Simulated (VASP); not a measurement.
# BaLi7F9 in VASP: a series of runs

The runs below take BaLi7F9 through relaxation of cell and atoms, single point, with PBE.

Program: VASP 6.6.1. These are calculated values, not measurements. Logs are shortened: lines on timing, memory, paths and dates and some standing lists are left out, and cuts for length are marked.

### Step 1. The cell of the first run

The cell holds a disordered packing, 17 atoms: a = 5.603 Å, b = 5.754 Å, c = 5.541 Å, α = 91.46°, β = 90.77°, γ = 89.43°.

### Step 2. Relaxation of cell and atoms, PBE

File INCAR:

```
SYSTEM = BaLi7F9
ALGO = Normal ; EDIFF = 1E-6
EDIFFG = -0.04 ; ENCUT = 600
GGA = PE ; IBRION = 2
ISIF = 3 ; ISMEAR = 0
ISYM = 0 ; LASPH = .TRUE.
LCHARG = .FALSE. ; LREAL = Auto
LWAVE = .FALSE. ; NELM = 80
NSW = 90 ; PREC = Accurate
SIGMA = 0.1
```

File KPOINTS:

```
Automatic mesh
0
Gamma
  2 2 2
  0.5 0.5 0.5
```

File POSCAR:

```
BaLi7F9
1.0
    5.6029570000      0.0278370000     -0.0374620000
    0.0278370000      5.7534950000     -0.0718080000
   -0.0374620000     -0.0718080000      5.5402340000
Ba F Li
1 9 7
Direct
    0.7845452804      0.0137334703      0.6860063871
    0.6597181260      0.6460780055      0.4321614250
    0.0034738023      0.3974620565      0.5529104733
    0.2678708025      0.5386603589      0.2131815806
    0.7963635748      0.6246020518      0.9506316232
    0.3270939998      0.7640093195      0.7421369906
    0.4981658397      0.1129725056      0.2489732706
    0.4766391053      0.2976754166      0.8303506125
    0.0384885932      0.2005530679      0.9844385957
    0.0881549156      0.9148560341      0.3699908545
    0.1763976990      0.2362454239      0.3332627214
    0.9657608226      0.6048419825      0.2987069155
    0.5838849269      0.5531068836      0.7236442019
    0.5672095700      0.3956701615      0.1577268791
    0.1225337636      0.4873429420      0.8549247247
    0.3097101728      0.0150840836      0.9510306472
    0.3834233326      0.7916000444      0.3998565691
```

Potentials or basis: VASP PAW PBE potentials, release 64 (Ba_sv, F, Li_sv).

Run with:

```
cat potpaw_PBE.64/Ba_sv/POTCAR potpaw_PBE.64/F/POTCAR potpaw_PBE.64/Li_sv/POTCAR > POTCAR
mpirun -np 1 vasp_std > vasp.out
```

OUTCAR:

```text
SYSTEM = BaLi7F9
   EDIFF = 1E-6
   EDIFFG = -0.04
   ENCUT = 600
   GGA = PE
   IBRION = 2
   ISIF = 3
   ISMEAR = 0
   ISYM = 0
   LASPH = .TRUE.
   LREAL = Auto
   NELM = 80
   NSW = 90
   PREC = Accurate

 ion  position               nearest neighbor table
   1  0.785  0.014  0.686-   9 2.41   8 2.49  10 2.51   2 2.61   3 2.66   5 2.71  13 2.90   7 2.95
                             6 2.97  17 3.01  16 3.06  11 3.25  16 3.27  13 3.29  12 3.31  15 3.44
   2  0.660  0.646  0.432-  17 1.76  13 1.77  12 1.89  14 2.13   1 2.61
   3  0.003  0.397  0.553-  11 1.80  15 1.86  12 1.88   1 2.66
   4  0.268  0.539  0.213-  12 1.80  17 1.88  14 1.89  11 1.95  15 2.15
   5  0.796  0.625  0.951-  13 1.76  15 2.05  12 2.14  14 2.20   1 2.71
   6  0.327  0.764  0.742-  16 1.83  13 1.88  17 1.94  15 2.08   1 2.97
   7  0.498  0.113  0.249-  14 1.76  11 1.99  16 2.02  17 2.16   1 2.95
   8  0.477  0.298  0.830-  13 1.72  14 1.95  16 2.02   1 2.49
   9  0.038  0.201  0.984-  16 1.86  15 1.88  11 2.08   1 2.41
  10  0.088  0.915  0.370-  17 1.80  11 1.94  12 1.95   1 2.51
  11  0.176  0.236  0.333-   3 1.80  10 1.94   4 1.95   7 1.99   9 2.08  12 2.43  16 2.56  14 2.59
                             1 3.25
  12  0.966  0.605  0.299-   4 1.80   3 1.88   2 1.89  10 1.95   5 2.14  11 2.43   1 3.31
  13  0.584  0.553  0.724-   8 1.72   5 1.76   2 1.77   6 1.88  17 2.53  14 2.59   1 2.90   1 3.29

  14  0.567  0.396  0.158-   7 1.76   4 1.89   8 1.95   2 2.13   5 2.20  11 2.59  13 2.59   1 3.59

  15  0.123  0.487  0.855-   3 1.86   9 1.88   5 2.05   6 2.08   4 2.15   1 3.44
  16  0.310  0.015  0.951-   6 1.83   9 1.86   8 2.02   7 2.02  11 2.56   1 3.06   1 3.27
  17  0.383  0.792  0.400-   2 1.76  10 1.80   4 1.88   6 1.94   7 2.16  13 2.53   1 3.01

IMPORTANT INFORMATION: All symmetrisations will be switched off!
NOSYMM: (Re-)initialisation of all symmetry stuff for point group C_1.

----------------------------------------------------------------------------------------

                                     Primitive cell

  volume of cell :     178.5571

  direct lattice vectors                    reciprocal lattice vectors
     5.602957000  0.027837000 -0.037462000     0.178489399 -0.000848655  0.001195912
     0.027837000  5.753495000 -0.071808000    -0.000848655  0.173839554  0.002247428
    -0.037462000 -0.071808000  5.540234000     0.001195912  0.002247428  0.180535007

  length of vectors
     5.603151385  5.754010428  5.540825982     0.178495422  0.173856153  0.180552956

  position of ions in fractional coordinates (direct lattice)
     0.784545280  0.013733470  0.686006387
     0.659718126  0.646078006  0.432161425
     0.003473802  0.397462056  0.552910473
     0.267870802  0.538660359  0.213181581
     0.796363575  0.624602052  0.950631623
     0.327094000  0.764009319  0.742136991
[... 9 lines left out ...]
     0.309710173  0.015084084  0.951030647
     0.383423333  0.791600044  0.399856569

  ion indices of the primitive-cell ions
   primitive index   ion index
                 1           1
                 2           2
                 3           3
                 4           4
                 5           5
                 6           6
[... 9 lines left out ...]
                16          16
                17          17

----------------------------------------------------------------------------------------

 KPOINTS: Automatic mesh

Automatic generation of k-mesh.
 Grid dimensions read from file:
 generate k-points for:    2    2    2

 Generating k-lattice:

  Cartesian coordinates                     Fractional coordinates (reciprocal lattice)
     0.089244699 -0.000424328  0.000597956     0.500000000  0.000000000  0.000000000
    -0.000424328  0.086919777  0.001123714     0.000000000  0.500000000  0.000000000
     0.000597956  0.001123714  0.090267504     0.000000000  0.000000000  0.500000000

  Length of vectors
     0.089247711  0.086928076  0.090276478

  Shift w.r.t. Gamma in fractional coordinates (k-lattice)
     0.500000000  0.500000000  0.500000000

 Subroutine IBZKPT returns following result:
 ===========================================

 Found      4 irreducible k-points:

 Following reciprocal coordinates:
            Coordinates               Weight
  0.250000  0.250000  0.250000      2.000000
 -0.250000  0.250000  0.250000      2.000000
  0.250000 -0.250000  0.250000      2.000000
 -0.250000 -0.250000  0.250000      2.000000
   k-points           NKPTS =      4   k-points in BZ     NKDIM =      4   number of bands    NBANDS=     56
   number of dos      NEDOS =    301   number of ions     NIONS =     17
   total plane-waves  NPLWV = 110592
   dimension x,y,z NGX =    48 NGY =   48 NGZ =   48
   dimension x,y,z NGXF=    96 NGYF=   96 NGZF=   96
   ions per type =               1   9   7
   NGX,Y,Z   is equivalent  to a cutoff of  14.24, 13.87, 14.40 a.u.
   NGXF,Y,Z  is equivalent  to a cutoff of  28.48, 27.74, 28.80 a.u.
 SYSTEM =  BaLi7F9
   PREC   = accura    normal or accurate (medium, high low for compatibility)
   ISTART =      0    job   : 0-new  1-cont  2-samecut
   ICHARG =      2    charge: 1-file 2-atom 10-const
   ISPIN  =      1    spin polarized calculation?
   LNONCOLLINEAR =      F non collinear calculations
   LSORBIT =      F    spin-orbit coupling
   LASPH  =      T    aspherical Exc in radial PAW
   ENCUT  =  600.0 eV  44.10 Ry    6.64 a.u.  11.19 11.49 11.07*2*pi/ulx,y,z
   NELM   =     80;   NELMIN=  2; NELMDL= -5     # of ELM steps
   EDIFF  = 0.1E-05   stopping-criterion for ELM
   LREAL  =      T    real-space projection
   EDIFFG = -.4E-01   stopping-criterion for IOM
   NSW    =     90    number of steps for IOM
   IBRION =      2    ionic relax: 0-MD 1-quasi-New 2-CG
   NFREE  =      1    steps in history (QN), initial steepest desc. (CG)
   ISIF   =      3    stress and relaxation
   ISYM   =      0    0-nonsym 1-usesym 2-fastsym
   POTIM  = 0.5000    time-step for ionic-motion
   TEBEG  =    0.0;   TEEND  =   0.0 temperature during run
   PSTRESS=    0.0 pullay stress
   NELECT =      94.0000    total number of electrons
   NUPDOWN=      -1.0000    fix difference up-down
   EMIN   =  10.00;   EMAX   =-10.00  energy-range for DOS
   EFERMI =   0.00;   METHOD = LEGACY
   ISMEAR =     0;   SIGMA  =   0.10  broadening in eV -4-tet -1-fermi 0-gaus
   EFERMI_NEDOS =   21; number of points for ismear=-14 and -15
   IALGO  =     38    algorithm
   IMIX   =      4    mixing-type and parameters
     AMIX     =   0.40;   BMIX     =  1.00
     AMIX_MAG =   1.60;   BMIX_MAG =  1.00
  volume/ion in A,a.u.               =      10.50        70.88
  Fermi-wavevector in a.u.,A,eV,Ry     =   1.321879  2.497989 23.774334  1.747364
  Thomas-Fermi vector in A             =   2.451601
   LORBIT       =      0    0 simple, 1 ext, 2 COOP (PROOUT), +10 PAW based schemes
   GGA     = PE    functional components
   LHFCALC =     F    Hartree Fock is set to
   AEXX    =    0.0000 exact exchange contribution
   IVDW    =     0    specifies the selected vdW correction
   LEPSILON=     F    determine dielectric tensor
   LRPA    =     F    only Hartree local field effects (RPA)
 conjugate gradient relaxation of ions
 non-spin polarized calculation
 Gauss-broadening in eV      SIGMA  =   0.10
  energy-cutoff  :      600.00
  volume of cell :      178.56
 maximum number of plane-waves:      5970
 NGX is ok and might be reduce to    48

--------------------------------------- Ionic step        1  -------------------------------------------

 number of electron      93.9999979 magnetization

 Free energy of the ion-electron system (eV)
  ---------------------------------------------------
  ext. energy  EPLUGINS =         0.00000000
  ---------------------------------------------------
  free energy    TOTEN  =       -81.78777611 eV

  energy without entropy =      -81.78777611  energy(sigma->0) =      -81.78777611

------------------------ aborting loop because EDIFF is reached ----------------------------------------

  FORCE on cell =-STRESS in cart. coord.  units (eV):
  Direction    XX          YY          ZZ          XY          YZ          ZX
  --------------------------------------------------------------------------------------
  -------------------------------------------------------------------------------------
  Total       10.7831502      8.3481264      7.2587267     -0.9275765      0.2822145     -0.0458139
  in kB       96.7562602     74.9070055     65.1319174     -8.3230627      2.5322861     -0.4110845
  external PRESSURE =      78.9317277 kB  Pullay stress =       0.0000000 kB
[... 134 lines left out ...]
  FREE ENERGIE OF THE ION-ELECTRON SYSTEM (eV)
  ---------------------------------------------------
  free  energy   TOTEN  =       -82.5608377384 eV

  energy  without entropy=      -82.5608377384  energy(sigma->0) =      -82.56083774

 E-fermi :  -1.6200     XC(G=0):  -8.7193

 val. band max:       -2.1049230850   @ k =   0.2500   0.2500   0.2500
 cond. band min:       5.4822510100   @ k =  -0.2500   0.2500   0.2500
 fundamental gap:      7.5871740950
 Fermi energy:        -1.6200211150

 k-point     1 :       0.2500    0.2500    0.2500
  band No.  band energies     occupation
      1     -43.5610      2.00000
      2     -43.3350      2.00000
      3     -43.2521      2.00000
      4     -43.1727      2.00000
      5     -43.1332      2.00000
      6     -43.1115      2.00000
[... 225 lines left out ...]
     55       8.3668      0.00000
     56       9.0215      0.00000

[... ionic steps 4 to 23 ...]

--------------------------------------- Ionic step       24  -------------------------------------------

 number of electron      93.9999979 magnetization

------------------------ aborting loop because EDIFF is reached ----------------------------------------

  FORCE on cell =-STRESS in cart. coord.  units (eV):
  Direction    XX          YY          ZZ          XY          YZ          ZX
  --------------------------------------------------------------------------------------
  -------------------------------------------------------------------------------------
  Total       -0.1144875     -0.1252076      0.0009048      0.0567319     -0.0136078     -0.0492211
  in kB       -0.8813128     -0.9638356      0.0069650      0.4367161     -0.1047516     -0.3788989
  external PRESSURE =      -0.6127278 kB  Pullay stress =       0.0000000 kB
[... 87 lines left out ...]
  energy  without entropy=      -83.2218408278  energy(sigma->0) =      -83.22184083

--------------------------------------- Ionic step       26  -------------------------------------------

 number of electron      93.9999998 magnetization

 Free energy of the ion-electron system (eV)
  ---------------------------------------------------
  ext. energy  EPLUGINS =         0.00000000
  ---------------------------------------------------
  free energy    TOTEN  =       -83.22366785 eV

  energy without entropy =      -83.22366785  energy(sigma->0) =      -83.22366785

 E-fermi :  -1.6168     XC(G=0):  -8.5687

 val. band max:       -2.2136025666   @ k =  -0.2500   0.2500   0.2500
 cond. band min:       5.2414184412   @ k =  -0.2500   0.2500   0.2500
 fundamental gap:      7.4550210079
 Fermi energy:        -1.6168409449

 k-point     1 :       0.2500    0.2500    0.2500
  band No.  band energies     occupation
      1     -43.4742      2.00000
      2     -43.3906      2.00000
      3     -43.3207      2.00000
      4     -43.3191      2.00000
      5     -43.2687      2.00000
      6     -43.1993      2.00000
[... 269 lines left out ...]
  FREE ENERGIE OF THE ION-ELECTRON SYSTEM (eV)
  ---------------------------------------------------
  free  energy   TOTEN  =       -83.2236678525 eV

  energy  without entropy=      -83.2236678525  energy(sigma->0) =      -83.22366785

 reached required accuracy - stopping structural energy minimisation
```

It took 46 min on 1 thread of Intel Xeon 8259CL, shared host; peak memory 0.36 GiB.

Results:

```yaml
Free_energy: -83.2237 eV
Relaxed_volume: 12.23 Å³/atom
Relaxed_cell: a = 6.502 Å, b = 5.894 Å, c = 5.474 Å, α = 91.16°, β = 97.36°, γ = 91.18°
Space_group_after_relaxing_to_0.1_Å: P1 (No. 1)
Energy_gained_by_relaxing: 84.5 meV/atom
Ionic_steps: 26
Pressure_after_relaxing: 0.0 GPa
Largest_force_after_relaxing: 0.035 eV/Å
Band_gap_on_the_k_mesh: 7.46 eV
```

Forces in eV/Å, atoms in the order of the input:
```
Ba  -0.014 -0.008 -0.015
F   -0.008  0.004  0.019
F   -0.005  0.008 -0.008
F   -0.021 -0.001 -0.003
F   -0.014 -0.007 -0.002
F   -0.018  0.010  0.007
F   -0.001  0.000  0.002
F    0.017 -0.013  0.022
F    0.019 -0.005 -0.010
F   -0.014 -0.001 -0.015
Li   0.001  0.003 -0.019
Li   0.001  0.005  0.005
Li   0.013  0.027  0.018
Li   0.006 -0.015  0.022
Li   0.000  0.005 -0.016
Li   0.021  0.012 -0.002
Li   0.018 -0.024 -0.005
```

Step by step:
| step | energy change (eV) | largest force (eV/Å) | pressure (GPa) | volume (Å³) |
| --- | --- | --- | --- | --- |
| 1 | 0.0000 | 0.9791 | 7.89 | 178.56 |
| 2 | -0.6776 | 0.5062 | 1.71 | 192.26 |
| 3 | -0.7731 | 0.4526 | -1.07 | 201.24 |
| 4 | -0.8646 | 0.3623 | -0.75 | 200.53 |
| 5 | -0.9325 | 0.4477 | 0.05 | 199.11 |
| 6 | -0.9897 | 0.2677 | 0.17 | 198.75 |
| 7 | -1.0204 | 0.3519 | 0.42 | 198.25 |
| 8 | -1.0814 | 0.2810 | 0.10 | 199.70 |
| 9 | -1.1349 | 0.3145 | -0.38 | 202.42 |
| 10 | -1.1941 | 0.2413 | 0.12 | 201.81 |
| 11 | -1.2152 | 0.3625 | 0.70 | 201.18 |
| 12 | -1.2563 | 0.2501 | 0.46 | 202.60 |
| 13 | -1.2952 | 0.3650 | -0.09 | 206.26 |
| 14 | -1.3327 | 0.2141 | -0.23 | 207.29 |
| 15 | -1.3424 | 0.2328 | -0.33 | 208.07 |
| 16 | -1.3700 | 0.2193 | 0.13 | 206.76 |
| 17 | -1.3747 | 0.2057 | 0.44 | 205.98 |
| 18 | -1.3956 | 0.1665 | 0.10 | 207.12 |
| 19 | -1.3999 | 0.1950 | -0.12 | 207.89 |
| 20 | -1.4130 | 0.1306 | -0.06 | 207.76 |
| 21 | -1.4179 | 0.1668 | 0.01 | 207.62 |
| 22 | -1.4272 | 0.0957 | 0.07 | 207.58 |
| 23 | -1.4293 | 0.0864 | 0.11 | 207.55 |
| 24 | -1.4335 | 0.0513 | -0.06 | 208.13 |
| 25 | -1.4341 | 0.0466 | -0.12 | 208.41 |
| 26 | -1.4359 | 0.0346 | 0.04 | 207.97 |

Final structure:
```yaml
crystal:
  lattice:
    - [6.49089, -0.06072, -0.38302]
    - [-0.07000, 5.89298, -0.05708]
    - [-0.38056, -0.06265, 5.46079]
  atoms:
    - { symbol: Ba, position: [0.78001, 0.02784, 0.66109] }
    - { symbol: F, position: [0.65420, 0.61399, 0.40902] }
    - { symbol: F, position: [0.01810, 0.37957, 0.52119] }
    - { symbol: F, position: [0.24851, 0.55787, 0.17769] }
    - { symbol: F, position: [0.85367, 0.63731, 0.92821] }
    - { symbol: F, position: [0.42564, 0.80619, 0.75151] }
    - { symbol: F, position: [0.44250, 0.09890, 0.30043] }
    - { symbol: F, position: [0.51548, 0.29637, 0.86606] }
    - { symbol: F, position: [0.08639, 0.16495, 0.97336] }
    - { symbol: F, position: [0.05913, 0.90217, 0.40480] }
    - { symbol: Li, position: [0.15535, 0.19863, 0.31632] }
    - { symbol: Li, position: [0.94260, 0.61746, 0.28238] }
    - { symbol: Li, position: [0.60080, 0.56005, 0.73964] }
    - { symbol: Li, position: [0.49707, 0.41521, 0.18736] }
    - { symbol: Li, position: [0.09504, 0.47625, 0.86270] }
    - { symbol: Li, position: [0.34580, 0.04401, 0.94402] }
    - { symbol: Li, position: [0.32916, 0.79773, 0.40415] }
```

Caveat: the k points lie up to 0.58 Å⁻¹ apart in the final cell; the cutoff is under 1.25 times the usual one of these potentials, so pressure, stress and relaxed cells hold a basis-set (Pulay) error; the volume moved by over 15 % at a fixed basis, so the end points are rough; spin-orbit coupling is left out, which moves the levels of the heavy elements.

### Step 3. Single point, PBE

This run uses another cell than the first one, of 12.39 Å³/atom.

File INCAR:

```
SYSTEM = BaLi7F9
  ALGO = Normal
  EDIFF = 1E-6
  ENCUT = 520
  GGA = PE
  ISIF = 2
  ISMEAR = 0
  LASPH = .TRUE.
  LCHARG = .FALSE.
  LREAL = Auto
  LWAVE = .FALSE.
  NBANDS = 61
  NELM = 100
  PREC = Accurate
  SIGMA = 0.02
```

File KPOINTS:

```
k-points
0
G
  3 3 4
  0 0 0
```

File POSCAR:

```
BaLi7F9
1.0
    6.7156490000     -0.1219470000     -0.4663580000
   -0.1152270000      5.8243560000     -0.0611500000
   -0.4679200000     -0.0608880000      5.4221780000
Ba F Li
1 9 7
Direct
    0.7800062363      0.0315742205      0.6535301470
    0.6610394216      0.6062764803      0.4146358914
    0.0177866431      0.3817423395      0.5109385641
    0.2545045533      0.5612652103      0.1740342468
    0.8581178882      0.6376787188      0.9273402682
    0.4339624965      0.8049156704      0.7497648503
    0.4322520739      0.0989264086      0.3075090577
    0.5324709399      0.2907160816      0.8809112533
    0.0946624736      0.1601989023      0.9591552191
    0.0518595492      0.9023292209      0.4072996730
    0.1515128640      0.2011010350      0.3078520551
    0.9277172060      0.6179081359      0.2842648529
    0.6044161717      0.5605457787      0.7476199241
    0.4916788002      0.4143758257      0.1938200811
    0.0923690397      0.4810438839      0.8605272762
    0.3513475177      0.0423068906      0.9417865909
    0.3137304521      0.8015890052      0.4089445208
```

Potentials or basis: VASP PAW PBE potentials, release 64 (Ba_sv, F, Li_sv).

Run with:

```
cat potpaw_PBE.64/Ba_sv/POTCAR potpaw_PBE.64/F/POTCAR potpaw_PBE.64/Li_sv/POTCAR > POTCAR
mpirun -np 1 vasp_std > vasp.out
```

Run time: 12 min. Hardware: 1 thread of Intel Xeon 8259CL, shared host; peak memory 0.39 GiB.

Results (log left out):

```
Free energy            : -83.3617 eV
Largest force          : 0.107 eV/Å
Band gap on the k mesh : 6.52 eV
```

Forces on the atoms (eV/Å):
```
Ba  -0.107  0.013 -0.004
F    0.003 -0.013 -0.011
F    0.026  0.036 -0.002
F   -0.014 -0.005 -0.006
F    0.005 -0.014  0.016
F   -0.036 -0.022  0.010
F   -0.024  0.004 -0.019
F   -0.036  0.015  0.031
F    0.073  0.030  0.060
F    0.079 -0.017 -0.066
Li   0.018 -0.003 -0.002
Li  -0.002 -0.008 -0.003
Li  -0.009 -0.018 -0.004
Li   0.006 -0.005 -0.001
Li   0.005  0.006  0.001
Li   0.009 -0.001  0.004
Li   0.004  0.002 -0.004
```

Levels at points of the mesh, in eV from the valence-band top:
```tsv
k point	band 44	band 45	band 46	band 47	band 48	band 49	band 50	band 51
(0.00, 0.00, 0.00)	-0.36	-0.32	-0.18	0.00	6.52	7.88	8.56	9.29
(0.00, 0.00, 0.50)	-0.41	-0.36	-0.22	-0.10	8.02	8.19	8.56	8.93
```

Caveat: the cutoff is under 1.25 times the usual one of these potentials, so pressure, stress and relaxed cells hold a basis-set (Pulay) error; spin-orbit coupling is left out, which moves the levels of the heavy elements.
